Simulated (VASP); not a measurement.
B3W:

```xyz
4
Lattice="0.0000 2.7253 2.7253 2.7253 0.0000 2.7253 2.7253 2.7253 0.0000" Properties=species:S:1:pos:R:3 pbc="T T T"
B     2.7253    2.7253    2.7253
B     1.3627    1.3627    1.3627
B     4.0880    4.0880    4.0880
W     0.0000    0.0000    0.0000
```

| Property | Result |
| --- | --- |
| Program | VASP 6.6.1 |
| Task | relaxation of cell and atoms |
| Functional | r2SCAN |
| Potentials or basis | VASP PAW PBE potentials, release 64 (B, W_sv) |
| Cutoff | 550 eV |
| k mesh | 6 × 6 × 6 |
| Occupations | gaussian, width 0.1 eV |
| Spin | no spin polarisation |

At the start: pressure -21.7 GPa; volume 10.12 Å³/atom.

Problem. How do energy, volume and symmetry change on relaxing?

Solution. Over 3 steps the energy falls by 87.4 meV/atom and the volume is 8.97 Å³/atom (-11.4 %); space group Fm-3m (No. 225, to 0.1 Å) before and after.

Step by step:
| step | energy change (eV) | largest force (eV/Å) | pressure (GPa) | volume (Å³) |
| --- | --- | --- | --- | --- |
| 1 | 0.0000 | 0.0000 | -21.71 | 40.48 |
| 2 | -0.1602 | 0.0000 | 23.29 | 32.97 |
| 3 | -0.3497 | 0.0000 | -0.44 | 35.86 |

Final structure:
```
B W
1.0
     0.00000    2.61745    2.61745
     2.61745    0.00000    2.61745
     2.61745    2.61745    0.00000
B W
3 1
Direct
  0.50000 0.50000 0.50000
  0.25000 0.25000 0.25000
  0.75000 0.75000 0.75000
  0.00000 0.00000 0.00000
```

Caveat: the PAW data sets were made with another functional, which shifts forces and pressure a little; an odd number of electrons without spin polarisation forces a metal; a magnetic or distorted state may lie lower.

Time and hardware: the r2SCAN cell relaxation behind this (4 atoms in its input) took 4.5 min (wall time) on one MPI rank of Intel Xeon 8481C. Command: `mpirun -np 1 vasp_std > vasp.out`. The host was shared, so the time is rough.
